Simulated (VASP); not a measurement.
Here is a VASP 6.6.1 calculation.

File INCAR:

```
ALGO = Normal
EDIFF = 1E-6
ENCUT = 500
GGA = PE
GGA_COMPAT = F
ISIF = 2
ISMEAR = 0
LASPH = T
LCHARG = T
LELF = T
LREAL = F
LVHAR = T
LWAVE = F
NBANDS = 16
NELM = 120
PREC = Accurate
SIGMA = 0.15
```

The input KPOINTS:

```
k-points
0
Gamma
  4 4 3
```

POSCAR

```
ZrH4
1.0
    4.0097371308      0.0000000000      0.0000000000
   -2.0048685654      3.4725342178      0.0000000000
    0.0000000000      0.0000000000      3.1292604759
Zr H
1 4
Direct
    0.3333333333      0.6666666667      0.0000000000
    0.8344978502      0.6689920337      0.0000000000
    0.3310079663      1.1655058165      0.0000000000
   -0.1655058165      0.1655021498      0.0000000000
    0.6666666667      0.3333333333      0.0000000000
```

Potentials or basis: VASP PAW PBE potentials, release 64 (Zr_sv, H).

Launch:

```sh
$ cat potpaw_PBE.64/Zr_sv/POTCAR potpaw_PBE.64/H/POTCAR > POTCAR
$ mpirun -np 1 vasp_std > vasp.out
```

(1) Predict the band gap on the k mesh.

(2) What does it give for the pressure?

Results:

(1) 0.49 eV (least direct gap 0.84 eV).

(2) -0.3 GPa.

Caveat: the k points lie up to 0.67 Å⁻¹ apart.

Timing: the PBE single point behind this (5 atoms in its input) took 4.3 s on one MPI rank of Intel Xeon (Emerald Rapids). The host was shared, so the time is rough.
